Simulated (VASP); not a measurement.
# ScMnC4N4 (P-43m) in VASP: notebook, part 2 of 2

VASP 6.6.1.

### 3 Single point, PBE, collinear spin, ferromagnetic start

This run uses another cell than the first one, of 24.25 Å³/atom.

Contents of INCAR:

```
SYSTEM = ScMnC4N4
  PREC = Accurate
  ENCUT = 520
  EDIFF = 1E-6
  ISMEAR = 0
  SIGMA = 0.1
  LREAL = .FALSE.
  LASPH = .TRUE.
  NELM = 150
  ALGO = Normal
  ISIF = 2
  LWAVE = .FALSE.
  LCHARG = .FALSE.
  ISPIN = 2
  MAGMOM = 0 4 0 0 0 0 0 0 0 0
  LORBIT = 11
  LMAXMIX = 4
  GGA = PE
  NBANDS = 45
```

Contents of KPOINTS:

```
regular mesh
0
G
  4 4 4
  0 0 0
```

Contents of POSCAR:

```
ScMnC4N4
1.0
    6.2362797792      0.0000000000      0.0000000000
    0.0000000000      6.2362797792      0.0000000000
    0.0000000000      0.0000000000      6.2362797792
Sc Mn C N
1 1 4 4
Direct
    0.0000000000      0.0000000000      0.0000000000
    0.5000000000      0.5000000000      0.5000000000
    0.2072363952      0.2072363952      0.2072363952
    0.2072363952      0.7927636048      0.7927636048
    0.7927636048      0.2072363952      0.7927636048
    0.7927636048      0.7927636048      0.2072363952
    0.3158947407      0.3158947407      0.3158947407
    0.3158947407      0.6841052593      0.6841052593
    0.6841052593      0.3158947407      0.6841052593
    0.6841052593      0.6841052593      0.3158947407
```

Potentials or basis: VASP PAW PBE potentials, release 64 (Sc_sv, Mn_pv, C, N).

Started as:

```console
cat potpaw_PBE.64/Sc_sv/POTCAR potpaw_PBE.64/Mn_pv/POTCAR potpaw_PBE.64/C/POTCAR potpaw_PBE.64/N/POTCAR > POTCAR
mpirun -np 1 vasp_std > vasp.out
```

OUTCAR:

```text
SYSTEM = ScMnC4N4
   PREC = Accurate
   ENCUT = 520
   EDIFF = 1E-6
   ISMEAR = 0
   LREAL = .FALSE.
   LASPH = .TRUE.
   NELM = 150
   ISIF = 2
   ISPIN = 2
   LORBIT = 11
   GGA = PE

 ion  position               nearest neighbor table
   1  0.000  0.000  0.000-   3 2.24   4 2.24   5 2.24   6 2.24
   2  0.500  0.500  0.500-   7 1.99   8 1.99   9 1.99  10 1.99
   3  0.207  0.207  0.207-   7 1.17   1 2.24
   4  0.207  0.793  0.793-   8 1.17   1 2.24
   5  0.793  0.207  0.793-   9 1.17   1 2.24
   6  0.793  0.793  0.207-  10 1.17   1 2.24
   7  0.316  0.316  0.316-   3 1.17   2 1.99
   8  0.316  0.684  0.684-   4 1.17   2 1.99
   9  0.684  0.316  0.684-   5 1.17   2 1.99
  10  0.684  0.684  0.316-   6 1.17   2 1.99

  LATTYP: Found a simple cubic cell.
 ALAT       =     6.2362797792

  Lattice vectors:

 A1 = (   6.2362797792,   0.0000000000,   0.0000000000)
 A2 = (   0.0000000000,   6.2362797792,   0.0000000000)
 A3 = (   0.0000000000,   0.0000000000,   6.2362797792)

Analysis of symmetry for initial positions (statically):
=====================================================================
 Subroutine PRICEL returns:
 Original cell was already a primitive cell.

 Routine SETGRP: Setting up the symmetry group for a
 simple cubic supercell.

 Subroutine GETGRP returns: Found 24 space group operations
 (whereof 24 operations were pure point group operations)
 out of a pool of 48 trial point group operations.

The static configuration has the point symmetry T_d .

Analysis of symmetry for dynamics (positions and initial velocities):
=====================================================================
 Subroutine PRICEL returns:
 Original cell was already a primitive cell.

 Routine SETGRP: Setting up the symmetry group for a
 simple cubic supercell.

 Subroutine GETGRP returns: Found 24 space group operations
 (whereof 24 operations were pure point group operations)
 out of a pool of 48 trial point group operations.

The dynamic configuration has the point symmetry T_d .

Analysis of structural, dynamic, and magnetic symmetry:
=====================================================================
 Subroutine PRICEL returns:
 Original cell was already a primitive cell.

 Routine SETGRP: Setting up the symmetry group for a
 simple cubic supercell.

 Subroutine GETGRP returns: Found 24 space group operations
 (whereof 24 operations were pure point group operations)
 out of a pool of 48 trial point group operations.

The overall configuration has the point symmetry T_d .

 Subroutine INISYM returns: Found 24 space group operations
 (whereof 24 operations are pure point group operations),
 and found     1 'primitive' translations

----------------------------------------------------------------------------------------

                                     Primitive cell

  volume of cell :     242.5363

  direct lattice vectors                    reciprocal lattice vectors
     6.236279779  0.000000000  0.000000000     0.160352010  0.000000000  0.000000000
     0.000000000  6.236279779  0.000000000     0.000000000  0.160352010  0.000000000
     0.000000000  0.000000000  6.236279779     0.000000000  0.000000000  0.160352010

  length of vectors
     6.236279779  6.236279779  6.236279779     0.160352010  0.160352010  0.160352010

  position of ions in fractional coordinates (direct lattice)
     0.000000000  0.000000000  0.000000000
     0.500000000  0.500000000  0.500000000
[... 101 lines left out ...]
  Thomas-Fermi vector in A             =   2.161658
   LORBIT       =     11    0 simple, 1 ext, 2 COOP (PROOUT), +10 PAW based schemes
   GGA     = PE    functional components
   LHFCALC =     F    Hartree Fock is set to
   AEXX    =    0.0000 exact exchange contribution
   IVDW    =     0    specifies the selected vdW correction
   LEPSILON=     F    determine dielectric tensor
   LRPA    =     F    only Hartree local field effects (RPA)
 spin polarized calculation
 Gauss-broadening in eV      SIGMA  =   0.10
  energy-cutoff  :      520.00
  volume of cell :      242.54
 maximum number of plane-waves:      6619
 NGX is ok and might be reduce to    48

 number of electron      59.9999961 magnetization       4.0000791

 Free energy of the ion-electron system (eV)
  ---------------------------------------------------
  ext. energy  EPLUGINS =         0.00000000
  ---------------------------------------------------
  free energy    TOTEN  =       -83.89451300 eV

  energy without entropy =      -83.85532974  energy(sigma->0) =      -83.87492137

 E-fermi :   0.0790     XC(G=0):  -6.5883

 val. band max:        0.0751961055   @ k =   0.5000   0.2500   0.2500
 cond. band min:       0.0800919744   @ k =   0.2500   0.2500   0.0000
 fundamental gap:      0.0048958689
 Fermi energy:         0.0789575402

 spin component 1

 k-point     1 :       0.0000    0.0000    0.0000
  band No.  band energies     occupation
      1     -50.4651      1.00000
      2     -50.4651      1.00000
      3     -50.4651      1.00000
      4     -50.1663      1.00000
      5     -28.8127      1.00000
      6     -28.8127      1.00000
[... 439 lines left out ...]
     41       4.2141      0.00000
     42       4.2141      0.00000
 Fermi energy:         0.0789575402

 spin component 2

 k-point     1 :       0.0000    0.0000    0.0000
  band No.  band energies     occupation
      1     -50.4570      1.00000
      2     -46.2448      1.00000
      3     -46.2448      1.00000
      4     -46.2448      1.00000
      5     -29.1109      1.00000
      6     -29.1109      1.00000
[... 439 lines left out ...]
     41       4.4457      0.00000
     42       4.4457      0.00000
 [bands above 42 left out]

------------------------ aborting loop because EDIFF is reached ----------------------------------------

  FORCE on cell =-STRESS in cart. coord.  units (eV):
  Direction    XX          YY          ZZ          XY          YZ          ZX
  --------------------------------------------------------------------------------------
  -------------------------------------------------------------------------------------
  Total        1.1657475      1.1657475      1.1657475     -0.0000000     -0.0000000     -0.0000000
  in kB        7.7008437      7.7008437      7.7008437     -0.0000000     -0.0000000     -0.0000000
  external PRESSURE =       7.7008437 kB  Pullay stress =       0.0000000 kB

 VOLUME and BASIS-vectors are now :
 -----------------------------------------------------------------------------
  energy-cutoff  :      520.00
  volume of cell :      242.54
      direct lattice vectors                 reciprocal lattice vectors
     6.236279779  0.000000000  0.000000000     0.160352010  0.000000000  0.000000000
     0.000000000  6.236279779  0.000000000     0.000000000  0.160352010  0.000000000
     0.000000000  0.000000000  6.236279779     0.000000000  0.000000000  0.160352010

 POSITION                                       TOTAL-FORCE (eV/Angst)
 -----------------------------------------------------------------------------------
      0.00000      0.00000      0.00000         0.000000     -0.000000     -0.000000
      3.11814      3.11814      3.11814         0.000000     -0.000000     -0.000000
      1.29238      1.29238      1.29238        -0.184993     -0.184993     -0.184993
      1.29238      4.94390      4.94390        -0.184993      0.184993      0.184993
      4.94390      1.29238      4.94390         0.184993     -0.184993      0.184993
      4.94390      4.94390      1.29238         0.184993      0.184993     -0.184993
      1.97001      1.97001      1.97001         0.184314      0.184314      0.184314
      1.97001      4.26627      4.26627         0.184314     -0.184314     -0.184314
      4.26627      1.97001      4.26627        -0.184314      0.184314     -0.184314
      4.26627      4.26627      1.97001        -0.184314     -0.184314      0.184314
 -----------------------------------------------------------------------------------
    total drift:                                0.000000      0.000000      0.000000

  FREE ENERGIE OF THE ION-ELECTRON SYSTEM (eV)
  ---------------------------------------------------
  free  energy   TOTEN  =       -83.8945130016 eV

  energy  without entropy=      -83.8553297391  energy(sigma->0) =      -83.87492137

 total charge

# of ion       s       p       d       tot
------------------------------------------
    1        2.216   6.161   1.037   9.414
    2        0.263   6.300   4.956  11.520
    3        0.966   1.626   0.000   2.592
    4        0.966   1.626   0.000   2.592
    5        0.966   1.626   0.000   2.592
    6        0.966   1.626   0.000   2.592
    7        1.306   2.582   0.000   3.888
    8        1.306   2.582   0.000   3.888
    9        1.306   2.582   0.000   3.888
   10        1.306   2.582   0.000   3.888
--------------------------------------------------
tot         11.569  29.294   5.993  46.856

 magnetization (x)

# of ion       s       p       d       tot
------------------------------------------
    1       -0.005  -0.003  -0.322  -0.330
    2        0.020   0.077   3.845   3.942
    3        0.006   0.049   0.000   0.055
    4        0.006   0.049   0.000   0.055
    5        0.006   0.049   0.000   0.055
    6        0.006   0.049   0.000   0.055
    7        0.001  -0.038   0.000  -0.038
    8        0.001  -0.038   0.000  -0.038
    9        0.001  -0.038   0.000  -0.038
   10        0.001  -0.038   0.000  -0.038
--------------------------------------------------
tot          0.043   0.116   3.522   3.680
```

Run time: 5.6 min. Hardware: 1 thread of Intel Xeon 8481C, shared host; peak memory 0.5 GiB.

What came out:

| Property | Result |
| --- | --- |
| Free energy | -83.8945 eV |
| Pressure | 0.8 GPa |
| Largest force | 0.320 eV/Å |
| Band gap on the k mesh | zero (filled and empty bands overlap) |
| Net moment | 4.00 μB per cell |
| Site moments | Sc -0.33; Mn +3.94; C +0.06; N -0.04 μB |
| Valence electrons inside the program's atomic spheres | Sc 9.41; Mn 11.52; C 2.59; N 3.89 |

Forces on the atoms (eV/Å):
```
Sc   0.000  0.000  0.000
Mn   0.000  0.000  0.000
C   -0.185 -0.185 -0.185
C   -0.185  0.185  0.185
C    0.185 -0.185  0.185
C    0.185  0.185 -0.185
N    0.184  0.184  0.184
N    0.184 -0.184 -0.184
N   -0.184  0.184 -0.184
N   -0.184 -0.184  0.184
```

Caveat: a cell with one magnetic atom can't hold antiferromagnetic order, which such compounds often take. With open d or f shells a metallic result of PBE can be an artefact of self-interaction; +U or a hybrid may open a gap.

The gap in the log of VASP goes by the Fermi energy; the results here count the filled bands.